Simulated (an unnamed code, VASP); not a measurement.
**C: VASP beside the unnamed code**

POSCAR

```
C
1.0
    2.5678482048      0.0000000000      0.0000000000
   -1.2839241024      2.2238217784      0.0000000000
    0.0000000000      0.0000000000      4.1677536284
C
2
Direct
    0.3333333333      0.6666666667      0.2500000000
    0.6666666667      0.3333333333      0.7500000000
```

INCAR.step1

```
SYSTEM = C
  ALGO = Normal
  EDIFF = 1E-4
  ENCUT = 600
  GGA = PE
  ISMEAR = 0
  LASPH = .True.
  LCHARG = .False.
  LREAL = .False.
  LWAVE = .True.
  NELM = 100
  PREC = Accurate
  SIGMA = 0.1
```

The input INCAR.step2:

```
SYSTEM = C
  ALGO = Normal
  EDIFF = 1E-6
  EDIFFG = -0.04
  ENCUT = 600
  IBRION = 2
  ISIF = 3
  ISMEAR = 0
  ISTART = 1
  LASPH = .True.
  LCHARG = .False.
  LMIXTAU = .True.
  LREAL = .False.
  LWAVE = .False.
  METAGGA = R2SCAN
  NELM = 100
  NSW = 90
  PREC = Accurate
  SIGMA = 0.1
```

Contents of KPOINTS:

```
k-points
0
Gamma
  9 9 4
  0 0 0
```

Input for the unnamed code:

```yaml
crystal:
  lattice:
    - [2.5678482048, 0.0, 0.0]
    - [-1.2839241024, 2.2238217784, 0.0]
    - [0.0, 0.0, 4.1677536284]
  atoms:
    - { symbol: C, position: [0.3333333333, 0.6666666667, 0.25] }
    - { symbol: C, position: [0.6666666667, 0.3333333333, 0.75] }
basis:
  ecutwfc: 500
kpoints:
  mp_grid: { grid: [9, 9, 4] }
hamiltonian:
  xc: r2scan
scf:
  occupations: { method: gaussian, width: 0.1 }
  lower_state_search: "off"
output:
  forces: true
  stress: true
  eigenvalues: true
relax:
  adjacent_minimum: "off"
  f_tol: 0.04
  max_steps: 70
  cell: { stress_tol: 0.4 }
```

Alike in both runs: task relaxation of cell and atoms; functional r2SCAN; k mesh 9 × 9 × 4; occupations gaussian, width 0.1 eV; no spin polarisation.

```csv
,VASP,unnamed code
version,VASP 6.6.1,unnamed code
potentials or method,"VASP PAW PBE potentials, release 64 (C), cutoff 600 eV","scalar-relativistic, plane waves, PAW"
valence electrons in the cell,8,8
```

```tsv
	VASP	unnamed code	unnamed code less VASP
gap on the k mesh at the Fermi level, each at its own relaxed structure (eV)	none	none	-
relaxed volume (Å³/atom)	8.01	6.96	-1.053
relaxed cell length with the largest relative difference (Å)	5.916	3.594	-2.3224
```

VASP's potentials were made for PBE, not for r2SCAN. A gap of «none» marks a metal or a gap that the smearing closes. One of these differences is far larger than is usual between the two programs; its cause wasn't traced.

The k mesh is coarse, so the values compare programs but aren't converged. Noted on VASP's run: the volume moved by over 15 %.
